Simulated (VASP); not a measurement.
Crystal: BeSe.

```
Be Se
1.0
     0.00000    2.53500    2.53500
     2.53500    0.00000    2.53500
     2.53500    2.53500    0.00000
Be Se
1 1
Cartesian
  0.0000 0.0000 0.0000
  1.2675 1.2675 1.2675
```

| Property | Result |
| --- | --- |
| Program | VASP 6.6.1 |
| Task | relaxation of cell and atoms |
| Functional | r2SCAN |
| Potentials or basis | VASP PAW PBE potentials, release 64 (Be, Se) |
| Cutoff | 660 eV |
| k mesh | 6 × 6 × 6 |
| Occupations | methfessel-paxton, width 0.01 eV |
| Spin | no spin polarisation |

At the start: pressure 5.1 GPa; volume 16.29 Å³/atom.

**Question.** Where does the relaxation end?

**Answer.** Over 3 steps the energy falls by 14.8 meV/atom and the volume is 17.25 Å³/atom (+5.9 %); space group F-43m (No. 216, to 0.1 Å) before and after.

The path:
| step | energy change (eV) | largest force (eV/Å) | pressure (GPa) | volume (Å³) |
| --- | --- | --- | --- | --- |
| 1 | 0.0000 | 0.0000 | 5.14 | 32.58 |
| 2 | -0.0270 | 0.0000 | -1.34 | 35.11 |
| 3 | -0.0295 | 0.0000 | 0.01 | 34.50 |

Final structure:
```cif
data_structure
_symmetry_space_group_name_H-M 'P 1'
_symmetry_Int_Tables_number 1
_cell_length_a 3.6542
_cell_length_b 3.6542
_cell_length_c 3.6542
_cell_angle_alpha 60.000
_cell_angle_beta 60.000
_cell_angle_gamma 60.000
_cell_volume 34.50
loop_
_atom_site_label
_atom_site_type_symbol
_atom_site_fract_x
_atom_site_fract_y
_atom_site_fract_z
_atom_site_occupancy
Be1 Be 0.00000 0.00000 0.00000 1
Se1 Se 0.25000 0.25000 0.25000 1
```

Caveat: the PAW data sets were made with another functional, which shifts forces and pressure a little.

The r2SCAN cell relaxation behind this (2 atoms in its input) needed 3.1 min of wall time on one MPI rank of Intel Xeon 8259CL. The command was `mpirun -np 1 vasp_std > vasp.out`. The host was shared, so the time is rough.
